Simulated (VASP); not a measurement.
# Al3Co2Ru (P-3m1) in VASP: a series of runs

Al3Co2Ru is run at these levels: PBE; tasks: single point, relaxation of shape and atoms at fixed volume, relaxation of cell and atoms.

Program: VASP 6.6.1. These are calculated values, not measurements. Logs are shortened: lines on timing, memory, paths and dates and some standing lists are left out, and cuts for length are marked.

## Step 1: The cell of the first run

Symmetry: P-3m1, No. 164, trigonal system. Conventional cell: a = 4.244 Å, b = 4.244 Å, c = 5.205 Å, α = 90.00°, β = 90.00°, γ = 120.00°. Within 3.4 Å of Al (site symmetry 3m) lie 5 Co at 2.55 to 2.65 Å and 3 Ru at 2.61 Å and 6 Al at 2.98 to 3.04 Å. Al (site symmetry -3m) has 6 Co at 2.59 Å and 2 Ru at 2.60 Å and 6 Al at 2.98 Å within 3.4 Å. Within 3.4 Å of Co (site symmetry 3m) lie 8 Al at 2.55 to 2.65 Å and 3 Co at 2.98 Å and 3 Ru at 3.01 Å. Within 3.4 Å of Ru (site symmetry -3m) lie 8 Al at 2.60 to 2.61 Å and 6 Co at 3.01 Å.

## Step 2: Single point, PBE (13.53 Å³/atom)

File INCAR:

```
SYSTEM = Al3Co2Ru
ALGO = Fast
EDIFF = 1E-6
ENCUT = 520
GGA = PE
ISIF = 2
ISMEAR = 0
LASPH = .True.
LCHARG = .True.
LELF = .True.
LREAL = .False.
LVHAR = .True.
LWAVE = .False.
NBANDS = 30
NELM = 80
PREC = Accurate
SIGMA = 0.1
```

File KPOINTS:

```
k-points
0
Gamma
  12 12 8
  0 0 0
```

File POSCAR:

```
Al3Co2Ru
1.0
    4.2441355816      0.0000000000      0.0000000000
   -2.1220677908      3.6755292308      0.0000000000
    0.0000000000      0.0000000000      5.2052964258
Al Co Ru
3 2 1
Direct
    0.3333333333      0.6666666667      0.3271405275
    0.6666666667      0.3333333333      0.6728594725
    0.0000000000      0.0000000000      0.0000000000
    0.3333333333      0.6666666667      0.8366689898
    0.6666666667      0.3333333333      0.1633310102
    0.0000000000      0.0000000000      0.5000000000
```

Potentials or basis: VASP PAW PBE potentials, release 64 (Al, Co, Ru_pv).

Launch:

```bash
cat potpaw_PBE.64/Al/POTCAR potpaw_PBE.64/Co/POTCAR potpaw_PBE.64/Ru_pv/POTCAR > POTCAR
mpirun -np 1 vasp_std > vasp.out
```

OUTCAR:

```text
SYSTEM = Al3Co2Ru
   EDIFF = 1E-6
   ENCUT = 520
   GGA = PE
   ISIF = 2
   ISMEAR = 0
   LASPH = .True.
   LREAL = .False.
   NELM = 80
   PREC = Accurate

 ion  position               nearest neighbor table
   1  0.333  0.667  0.327-   4 2.55   5 2.59   5 2.59   5 2.59   6 2.61   6 2.61   6 2.61   4 2.65
                             3 2.98   3 2.98   3 2.98   2 3.04   2 3.04   2 3.04
   2  0.667  0.333  0.673-   5 2.55   4 2.59   4 2.59   4 2.59   6 2.61   6 2.61   6 2.61   5 2.65
                             3 2.98   3 2.98   3 2.98   1 3.04   1 3.04   1 3.04
   3  0.000  0.000  0.000-   4 2.59   5 2.59   5 2.59   4 2.59   5 2.59   4 2.59   6 2.60   6 2.60
                             1 2.98   2 2.98   1 2.98   2 2.98   2 2.98   1 2.98
   4  0.333  0.667  0.837-   1 2.55   3 2.59   3 2.59   3 2.59   2 2.59   2 2.59   2 2.59   1 2.65
                             5 2.98   5 2.98   5 2.98   6 3.01   6 3.01   6 3.01
   5  0.667  0.333  0.163-   2 2.55   3 2.59   3 2.59   3 2.59   1 2.59   1 2.59   1 2.59   2 2.65
                             4 2.98   4 2.98   4 2.98   6 3.01   6 3.01   6 3.01
   6  0.000  0.000  0.500-   3 2.60   3 2.60   1 2.61   2 2.61   2 2.61   1 2.61   2 2.61   1 2.61
                             5 3.01   4 3.01   5 3.01   4 3.01   4 3.01   5 3.01

  LATTYP: Found a hexagonal cell.
 ALAT       =     4.2441355816
 C/A-ratio  =     1.2264679876

  Lattice vectors:

 A1 = (   4.2441355816,   0.0000000000,   0.0000000000)
 A2 = (  -2.1220677908,   3.6755292308,   0.0000000000)
 A3 = (   0.0000000000,   0.0000000000,   5.2052964258)

Analysis of symmetry for initial positions (statically):
=====================================================================
 Subroutine PRICEL returns:
 Original cell was already a primitive cell.

 Routine SETGRP: Setting up the symmetry group for a
 hexagonal supercell.

 Subroutine GETGRP returns: Found 12 space group operations
 (whereof 12 operations were pure point group operations)
 out of a pool of 24 trial point group operations.

The static configuration has the point symmetry D_3d.

Analysis of symmetry for dynamics (positions and initial velocities):
=====================================================================
 Subroutine PRICEL returns:
 Original cell was already a primitive cell.

 Routine SETGRP: Setting up the symmetry group for a
 hexagonal supercell.

 Subroutine GETGRP returns: Found 12 space group operations
 (whereof 12 operations were pure point group operations)
 out of a pool of 24 trial point group operations.

The dynamic configuration has the point symmetry D_3d.

 Subroutine INISYM returns: Found 12 space group operations
 (whereof 12 operations are pure point group operations),
 and found     1 'primitive' translations

----------------------------------------------------------------------------------------

                                     Primitive cell

  volume of cell :      81.1997

  direct lattice vectors                    reciprocal lattice vectors
     4.244135582  0.000000000  0.000000000     0.235619240  0.136034832  0.000000000
    -2.122067791  3.675529231  0.000000000     0.000000000  0.272069663  0.000000000
     0.000000000  0.000000000  5.205296426     0.000000000  0.000000000  0.192112018

  length of vectors
     4.244135582  4.244135582  5.205296426     0.272069663  0.272069663  0.192112018

  position of ions in fractional coordinates (direct lattice)
     0.333333333  0.666666667  0.327140527
     0.666666667  0.333333333  0.672859473
     0.000000000  0.000000000  0.000000000
     0.333333333  0.666666667  0.836668990
     0.666666667  0.333333333  0.163331010
     0.000000000  0.000000000  0.500000000

  ion indices of the primitive-cell ions
   primitive index   ion index
                 1           1
                 2           2
                 3           3
                 4           4
                 5           5
                 6           6

----------------------------------------------------------------------------------------

 KPOINTS: k-points

Automatic generation of k-mesh.
 Grid dimensions read from file:
 generate k-points for:   12   12    8

 Generating k-lattice:

  Cartesian coordinates                     Fractional coordinates (reciprocal lattice)
     0.019634937  0.011336236  0.000000000     0.083333333  0.000000000  0.000000000
     0.000000000  0.022672472  0.000000000     0.000000000  0.083333333  0.000000000
     0.000000000  0.000000000  0.024014002     0.000000000  0.000000000  0.125000000

  Length of vectors
     0.022672472  0.022672472  0.024014002

  Shift w.r.t. Gamma in fractional coordinates (k-lattice)
     0.000000000  0.000000000  0.000000000

 Subroutine IBZKPT returns following result:
 ===========================================

 Found    131 irreducible k-points:

 Following reciprocal coordinates:
            Coordinates               Weight
  0.000000  0.000000  0.000000      1.000000
  0.083333  0.000000  0.000000      6.000000
  0.166667  0.000000  0.000000      6.000000
  0.250000  0.000000  0.000000      6.000000
  0.333333 -0.000000  0.000000      6.000000
  0.416667 -0.000000  0.000000      6.000000
[... 16 lines left out ...]
  0.166667  0.000000  0.125000      6.000000
  0.000000  0.166667  0.125000      6.000000
 [... further k-points ...]
   k-points           NKPTS =    131   k-points in BZ     NKDIM =    131   number of bands    NBANDS=     30
   number of dos      NEDOS =    301   number of ions     NIONS =      6
   total plane-waves  NPLWV =  40960
   dimension x,y,z NGX =    32 NGY =   32 NGZ =   40
   dimension x,y,z NGXF=    64 NGYF=   64 NGZF=   80
   ions per type =               3   2   1
   NGX,Y,Z   is equivalent  to a cutoff of  12.53, 12.53, 12.78 a.u.
   NGXF,Y,Z  is equivalent  to a cutoff of  25.07, 25.07, 25.55 a.u.
 SYSTEM =  Al3Co2Ru
   PREC   = accura    normal or accurate (medium, high low for compatibility)
   ISTART =      0    job   : 0-new  1-cont  2-samecut
   ICHARG =      2    charge: 1-file 2-atom 10-const
   ISPIN  =      1    spin polarized calculation?
   LNONCOLLINEAR =      F non collinear calculations
   LSORBIT =      F    spin-orbit coupling
   LASPH  =      T    aspherical Exc in radial PAW
   ENCUT  =  520.0 eV  38.22 Ry    6.18 a.u.   7.89  7.89  9.68*2*pi/ulx,y,z
   NELM   =     80;   NELMIN=  2; NELMDL= -5     # of ELM steps
   EDIFF  = 0.1E-05   stopping-criterion for ELM
   LREAL  =      F    real-space projection
   EDIFFG = 0.1E-04   stopping-criterion for IOM
   NSW    =      0    number of steps for IOM
   IBRION =     -1    ionic relax: 0-MD 1-quasi-New 2-CG
   NFREE  =      0    steps in history (QN), initial steepest desc. (CG)
   ISIF   =      2    stress and relaxation
   ISYM   =      2    0-nonsym 1-usesym 2-fastsym
   POTIM  = 0.5000    time-step for ionic-motion
   TEBEG  =    0.0;   TEEND  =   0.0 temperature during run
   PSTRESS=    0.0 pullay stress
   NELECT =      41.0000    total number of electrons
   NUPDOWN=      -1.0000    fix difference up-down
   EMIN   =  10.00;   EMAX   =-10.00  energy-range for DOS
   EFERMI =   0.00;   METHOD = LEGACY
   ISMEAR =     0;   SIGMA  =   0.10  broadening in eV -4-tet -1-fermi 0-gaus
   EFERMI_NEDOS =   21; number of points for ismear=-14 and -15
   IALGO  =     68    algorithm
   IMIX   =      4    mixing-type and parameters
     AMIX     =   0.40;   BMIX     =  1.00
     AMIX_MAG =   1.60;   BMIX_MAG =  1.00
  volume/ion in A,a.u.               =      13.53        91.33
  Fermi-wavevector in a.u.,A,eV,Ry     =   1.303621  2.463486 23.122107  1.699427
  Thomas-Fermi vector in A             =   2.434611
   LORBIT       =      0    0 simple, 1 ext, 2 COOP (PROOUT), +10 PAW based schemes
   GGA     = PE    functional components
   LHFCALC =     F    Hartree Fock is set to
   AEXX    =    0.0000 exact exchange contribution
   IVDW    =     0    specifies the selected vdW correction
   LEPSILON=     F    determine dielectric tensor
   LRPA    =     F    only Hartree local field effects (RPA)
 non-spin polarized calculation
 RMM-DIIS sequential band-by-band and
 Gauss-broadening in eV      SIGMA  =   0.10
  energy-cutoff  :      520.00
  volume of cell :       81.20
 maximum number of plane-waves:      2208
   NGX = 15   NGY = 15   NGZ = 19

 number of electron      40.9999999 magnetization

 Free energy of the ion-electron system (eV)
  ---------------------------------------------------
  ext. energy  EPLUGINS =         0.00000000
  ---------------------------------------------------
  free energy    TOTEN  =       -37.97112726 eV

  energy without entropy =      -37.96131225  energy(sigma->0) =      -37.96621975

 E-fermi :   9.1190     XC(G=0): -11.8571

 val. band max:        9.1166431445   @ k =   0.3333   0.0833   0.2500
 cond. band min:       9.1297976621   @ k =   0.1667   0.0000   0.0000
 fundamental gap:      0.0131545176
 Fermi energy:         9.1190216084

 k-point     1 :       0.0000    0.0000    0.0000
  band No.  band energies     occupation
      1     -32.8072      2.00000
      2     -32.7938      2.00000
      3     -32.7938      2.00000
      4      -0.6488      2.00000
      5       3.7289      2.00000
      6       4.3152      2.00000
[... 22 lines left out ...]
     29      14.7320      0.00000
     30      14.7634      0.00000

 k-point     2 :       0.0833    0.0000    0.0000
  band No.  band energies     occupation
      1     -32.8072      2.00000
      2     -32.7941      2.00000
      3     -32.7939      2.00000
      4      -0.5674      2.00000
      5       3.7780      2.00000
      6       4.3216      2.00000
[... 22 lines left out ...]
     29      14.7188      0.00000
     30      14.8706      0.00000

 k-point     3 :       0.1667    0.0000    0.0000
  band No.  band energies     occupation
      1     -32.8071      2.00000
      2     -32.7951      2.00000
      3     -32.7941      2.00000
      4      -0.3251      2.00000
      5       3.9072      2.00000
      6       4.3146      2.00000
[... 682 lines left out ...]
     29      14.5640      0.00000
     30      15.0273      0.00000

 k-point    24 :       0.0000    0.1667    0.1250
  band No.  band energies     occupation
      1     -32.8072      2.00000
      2     -32.7951      2.00000
      3     -32.7941      2.00000
      4      -0.2345      2.00000
      5       3.3786      2.00000
      6       4.6028      2.00000
[... 22 lines left out ...]
     29      15.2514      0.00000
     30      15.4837      0.00000

 [... further k-points ...]

------------------------ aborting loop because EDIFF is reached ----------------------------------------

  FORCE on cell =-STRESS in cart. coord.  units (eV):
  Direction    XX          YY          ZZ          XY          YZ          ZX
  --------------------------------------------------------------------------------------
  -------------------------------------------------------------------------------------
  Total       -7.3038204     -7.3038204     -7.3093462      0.0000000      0.0000000      0.0000000
  in kB     -144.1139665   -144.1139665   -144.2229977      0.0000000      0.0000000      0.0000000
  external PRESSURE =    -144.1503102 kB  Pullay stress =       0.0000000 kB

 VOLUME and BASIS-vectors are now :
 -----------------------------------------------------------------------------
  energy-cutoff  :      520.00
  volume of cell :       81.20
      direct lattice vectors                 reciprocal lattice vectors
     4.244135582  0.000000000  0.000000000     0.235619240  0.136034832  0.000000000
    -2.122067791  3.675529231  0.000000000     0.000000000  0.272069663  0.000000000
     0.000000000  0.000000000  5.205296426     0.000000000  0.000000000  0.192112018

 POSITION                                       TOTAL-FORCE (eV/Angst)
 -----------------------------------------------------------------------------------
     -0.00000      2.45035      1.70286        -0.000000      0.000000      0.000500
      2.12207      1.22518      3.50243         0.000000     -0.000000     -0.000500
      0.00000      0.00000      0.00000         0.000000      0.000000     -0.000000
     -0.00000      2.45035      4.35511        -0.000000      0.000000     -0.003767
      2.12207      1.22518      0.85019         0.000000     -0.000000      0.003767
      0.00000      0.00000      2.60265         0.000000      0.000000     -0.000000
 -----------------------------------------------------------------------------------
    total drift:                                0.000000      0.000000     -0.000000

  FREE ENERGIE OF THE ION-ELECTRON SYSTEM (eV)
  ---------------------------------------------------
  free  energy   TOTEN  =       -37.9711272561 eV

  energy  without entropy=      -37.9613122524  energy(sigma->0) =      -37.96621975
```

It took 5.3 min on 1 thread of Intel Xeon Platinum 8559C (Emerald Rapids), shared host; peak memory 0.42 GiB.

What came out:

```
Free energy            : -37.9711 eV
Pressure               : -14.4 GPa
Largest force          : 0.004 eV/Å
Band gap on the k mesh : zero (an odd number of electrons rules out a gap without spin polarisation)
```

Forces in eV/Å, atoms in the order of the input:
```
Al   0.000  0.000  0.001
Al   0.000  0.000 -0.001
Al   0.000  0.000  0.000
Co   0.000  0.000 -0.004
Co   0.000  0.000  0.004
Ru   0.000  0.000  0.000
```

Levels at points of the mesh, in eV from the Fermi level:
```tsv
k point	band 18	band 19	band 20	band 21	band 22	band 23	band 24	band 25
(0.00, 0.00, 0.00)	-0.66	-0.31	-0.31	-0.29	2.97	2.97	3.64	3.64
(0.50, 0.00, 0.00)	-0.93	-0.92	-0.73	-0.70	0.35	1.26	1.99	3.37
(0.00, 0.00, 0.50)	-0.77	0.36	0.36	2.80	2.81	2.81	3.01	4.00
(0.50, 0.00, 0.50)	-0.84	-0.82	-0.74	-0.20	0.80	1.57	2.22	2.91
```

Caveat: the cell stands under tension; the run has no spin polarisation.

## Step 3: Single point, PBE, collinear spin, ferromagnetic start

File INCAR:

```
  PREC = Accurate
  ENCUT = 520
  EDIFF = 1E-6
  ISMEAR = 0
  SIGMA = 0.1
  LREAL = F
  LASPH = T
  NELM = 150
  ALGO = Normal
  ISIF = 2
  LWAVE = F
  LCHARG = F
  ISPIN = 2
  MAGMOM = 0 0 0 3 3 0
  LORBIT = 11
  LMAXMIX = 4
  GGA = PE
  NBANDS = 34
```

File KPOINTS:

```
regular mesh
0
Gamma
  6 6 4
```

File POSCAR:

```
Al3Co2Ru
1.0
    4.2453795000      0.0000000000      0.0000000000
   -2.1226897500      3.6766065000      0.0000000000
    0.0000000000      0.0000000000      5.1995067700
Al Co Ru
3 2 1
Direct
    0.3333333300      0.6666666700      0.3333333300
    0.6666666700      0.3333333300      0.6666666700
    0.0000000000      0.0000000000      0.0000000000
    0.3333333300      0.6666666700      0.8333333300
    0.6666666700      0.3333333300      0.1666666700
    0.0000000000      0.0000000000      0.5000000000
```

Potentials or basis: VASP PAW PBE potentials, release 64 (Al, Co, Ru_pv).

Launch:

```bash
cat potpaw_PBE.64/Al/POTCAR potpaw_PBE.64/Co/POTCAR potpaw_PBE.64/Ru_pv/POTCAR > POTCAR
mpirun -np 1 vasp_std > vasp.out
```

Run time: 2.2 min. Hardware: 1 thread of Intel Xeon Platinum 8559C (Emerald Rapids), shared host; peak memory 0.29 GiB.

It converged, with:

```yaml
Free_energy: -37.9499 eV
Pressure: -14.0 GPa
Largest_force: 0.235 eV/Å
Net_moment: 0.00 μB per cell
Valence_electrons_inside_the_program's_atomic_spheres: Al 0.77, 0.76 (each value once); Co 8.20; Ru 12.76
```

Forces in eV/Å, atoms in the order of the input:
```
Al   0.000  0.000 -0.235
Al   0.000  0.000  0.235
Al   0.000  0.000  0.000
Co   0.000  0.000  0.193
Co   0.000  0.000 -0.193
Ru   0.000  0.000  0.000
```

Stress tensor (GPa, compression positive):
```
-14.14   0.00   0.00
  0.00 -14.14   0.00
  0.00   0.00 -13.81
```

Levels at points of the mesh, in eV from the Fermi level:
Spin up:
```
           k point  band 19  band 20  band 21  band 22  band 23  band 24
(0.00, 0.00, 0.00)    -0.28    -0.28    -0.24     2.99     2.99     3.72
(0.50, 0.00, 0.00)    -0.89    -0.68    -0.66     0.38     1.29     2.06
(0.00, 0.00, 0.50)     0.40     0.40     2.84     2.88     2.88     3.02
(0.50, 0.00, 0.50)    -0.78    -0.72    -0.16     0.84     1.55     2.31
```
Spin down:
```
           k point  band 18  band 19  band 20  band 21  band 22  band 23  band 24  band 25
(0.00, 0.00, 0.00)    -0.64    -0.28    -0.28    -0.24     2.99     2.99     3.72     3.72
(0.50, 0.00, 0.00)    -0.89    -0.89    -0.68    -0.66     0.38     1.29     2.06     3.39
(0.00, 0.00, 0.50)    -0.75     0.40     0.40     2.84     2.88     2.88     3.02     4.02
(0.50, 0.00, 0.50)    -0.81    -0.77    -0.71    -0.16     0.84     1.55     2.31     2.95
```

Caveat: the cell stands under tension.

## Step 4: Relaxation of shape and atoms at fixed volume, PBE (11.93 Å³/atom)

This run uses another cell than the first one, of 11.93 Å³/atom.

File INCAR:

```
SYSTEM = Al3Co2Ru
PREC     = Accurate       ! precision mode
ENCUT    = 600            ! plane-wave cutoff, eV
EDIFF    = 1E-6           ! SCF threshold, eV
ISMEAR   = 0              ! smearing method
SIGMA    = 0.1            ! smearing width, eV
LREAL    = .False.        ! projectors in reciprocal space
LASPH    = .True.         ! aspherical terms in the spheres
NELM     = 60             ! most SCF steps
ALGO     = Fast           ! electronic algorithm
ISIF     = 4              ! what is computed and relaxed
LWAVE    = .False.        ! write WAVECAR
LCHARG   = .False.        ! write CHGCAR
GGA      = PE             ! functional
IBRION   = 2              ! ionic algorithm
NSW      = 50             ! ionic steps
EDIFFG   = -0.01          ! ionic threshold
```

File KPOINTS:

```
Automatic mesh
0
Gamma
  12 12 8
  0 0 0
```

File POSCAR:

```
Al3Co2Ru
1.0
    4.0684242200      0.0000000000      0.0000000000
   -2.0342121100      3.5233587279      0.0000000000
    0.0000000000      0.0000000000      4.9951732055
Al Co Ru
3 2 1
Direct
    0.3333333333      0.6666666667      0.3253947196
    0.6666666667      0.3333333333      0.6746052804
    0.0000000000      0.0000000000      0.0000000000
    0.3333333333      0.6666666667      0.8367133063
    0.6666666667      0.3333333333      0.1632866937
    0.0000000000      0.0000000000      0.5000000000
```

Launch:

```bash
cat potpaw_PBE.64/Al/POTCAR potpaw_PBE.64/Co/POTCAR potpaw_PBE.64/Ru_pv/POTCAR > POTCAR
mpirun -np 1 vasp_std > vasp.out
```

Run time: 5.9 min. Hardware: 1 thread of Intel Xeon Platinum 8559C (Emerald Rapids), shared host; peak memory 0.45 GiB.

The run converged. Its results:

| Quantity | Value |
| --- | --- |
| Free energy | -38.2939 eV |
| Energy gained by relaxing | 0.0 meV/atom |
| Ionic steps | 3 |
| Pressure after relaxing | 5.9 GPa |
| Largest force after relaxing | 0.007 eV/Å |
| Band gap on the k mesh | zero (an odd number of electrons rules out a gap without spin polarisation) |

Forces in eV/Å, atoms in the order of the input:
```
Al   0.000  0.000  0.002
Al   0.000  0.000 -0.002
Al   0.000  0.000  0.000
Co   0.000  0.000 -0.007
Co   0.000  0.000  0.007
Ru   0.000  0.000  0.000
```

Final structure:
```yaml
crystal:
  lattice:
    - [4.06799, 0.00000, 0.00000]
    - [-2.03399, 3.52298, 0.00000]
    - [0.00000, 0.00000, 4.99625]
  atoms:
    - { symbol: Al, position: [0.33333, 0.66667, 0.32490] }
    - { symbol: Al, position: [0.66667, 0.33333, 0.67510] }
    - { symbol: Al, position: [0.00000, 0.00000, 0.00000] }
    - { symbol: Co, position: [0.33333, 0.66667, 0.83673] }
    - { symbol: Co, position: [0.66667, 0.33333, 0.16327] }
    - { symbol: Ru, position: [0.00000, 0.00000, 0.50000] }
```

Levels at points of the mesh, in eV from the Fermi level:
| k point | band 17 | band 18 | band 19 | band 20 | band 21 | band 22 | band 23 | band 24 |
| --- | --- | --- | --- | --- | --- | --- | --- | --- |
| (0.00, 0.00, 0.00) | -0.79 | -0.79 | -0.36 | -0.36 | -0.32 | 3.36 | 3.36 | 4.06 |
| (0.50, 0.00, 0.00) | -1.16 | -1.12 | -1.09 | -0.86 | -0.84 | 0.45 | 1.54 | 2.37 |
| (0.00, 0.00, 0.50) | -0.93 | -0.93 | 0.46 | 0.46 | 2.91 | 2.91 | 3.12 | 3.81 |
| (0.50, 0.00, 0.50) | -1.07 | -1.00 | -0.99 | -0.89 | -0.22 | 1.01 | 1.84 | 2.58 |

Caveat: the run has no spin polarisation.

(Part 1 of 2 ends here.)
